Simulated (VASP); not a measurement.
Write the native input for VASP 6.6.1 that does the following.

| Item | Value |
| --- | --- |
| Task | G0W0 quasiparticle levels |
| Functional | PBE |
| Potentials or basis | VASP PAW PBE potentials, release 64 (Ga_d_GW, N_GW) |
| Cutoff | 500 eV |
| k mesh | 6 × 6 × 4 |
| Occupations | gaussian, width 0.01 eV |
| Spin | no spin polarisation |
| Dipole correction | no |
| GW scheme | G0W0 |
| GW iterations | 1 |
| Cutoff of the response function | 150 |
| Frequency points | 96 |
| Empty bands | 193 |
| Further INCAR settings | ALGO = EVGW0; EDIFF = 1e-08; NBANDS = 211 |

Crystal: GaN.

```
Ga N
1.0
     3.18315    0.00000    0.00000
    -1.59157    2.75669    0.00000
     0.00000    0.00000    5.28730
Ga N
2 2
Cartesian
  0.0000 1.8378 0.0027
  1.5916 0.9189 2.6464
  0.0000 1.8378 1.9800
  1.5916 0.9189 4.6237
```

These files were run (other wordings do the same):

POSCAR

```
GaN
1.0
    3.1831493761      0.0000000000      0.0000000000
   -1.5915746880      2.7566882238      0.0000000000
    0.0000000000      0.0000000000      5.2872977339
Ga N
2 2
Direct
    0.3333333333      0.6666666667      0.0005148602
    0.6666666667      0.3333333333      0.5005148602
    0.3333333333      0.6666666667      0.3744851398
    0.6666666667      0.3333333333      0.8744851398
```

INCAR.step1

```
SYSTEM = GaN
  ALGO = Normal
  EDIFF = 1E-8
  ENCUT = 500
  GGA = PE
  ISMEAR = 0
  LASPH = .TRUE.
  LCHARG = .FALSE.
  LREAL = .FALSE.
  LWAVE = .TRUE.
  NELM = 80
  PREC = Accurate
  SIGMA = 0.01
```

INCAR.step2

```
SYSTEM = GaN
  ALGO = Exact
  EDIFF = 1E-8
  ENCUT = 500
  GGA = PE
  ISMEAR = 0
  ISTART = 1
  LASPH = .TRUE.
  LCHARG = .FALSE.
  LOPTICS = .TRUE.
  LREAL = .FALSE.
  LWAVE = .TRUE.
  NBANDS = 211
  NELM = 1
  PREC = Accurate
  SIGMA = 0.01
```

INCAR.step3

```
SYSTEM = GaN
  ALGO = EVGW0
  EDIFF = 1E-8
  ENCUT = 500
  ENCUTGW = 150.0
  GGA = PE
  ISMEAR = 0
  ISTART = 1
  LASPH = .TRUE.
  LCHARG = .FALSE.
  LREAL = .FALSE.
  LWAVE = .FALSE.
  NBANDS = 211
  NBANDSGW = 26
  NELMGW = 1
  NOMEGA = 96
  OMEGAMAX = 20
  PREC = Accurate
  PRECFOCK = Fast
  SIGMA = 0.01
```

KPOINTS

```
k-points
0
G
  6 6 4
  0 0 0
```

Potentials or basis: VASP PAW PBE potentials, release 64 (Ga_d_GW, N_GW).

Run with:

```sh
$ cat potpaw_PBE.64/Ga_d_GW/POTCAR potpaw_PBE.64/N_GW/POTCAR > POTCAR
$ cp INCAR.step1 INCAR
$ mpirun -np 1 vasp_std > vasp.out
$ cp INCAR.step2 INCAR
$ mpirun -np 1 vasp_std > vasp.out
$ cp INCAR.step3 INCAR
$ mpirun -np 1 vasp_std > vasp.out
```

It gave:

```json
{
  "Quasiparticle gap": "2.87 eV",
  "Least direct quasiparticle gap": "2.87 eV",
  "Band gap of the starting levels on the mesh": "1.73 eV",
  "Least direct gap of the starting levels on the mesh": "1.73 eV"
}
```

Caveat: the k points lie up to 0.38 Å⁻¹ apart; bands, screening cutoff and mesh are small and nothing is extrapolated, so the quasiparticle values aren't converged.

Run time: 61 min on 1 thread of Intel(R) Xeon(R) Platinum 8259CL CPU @ 2.50GHz (Skylake/Cascade Lake), on a shared host, peak memory 1.1 GiB.
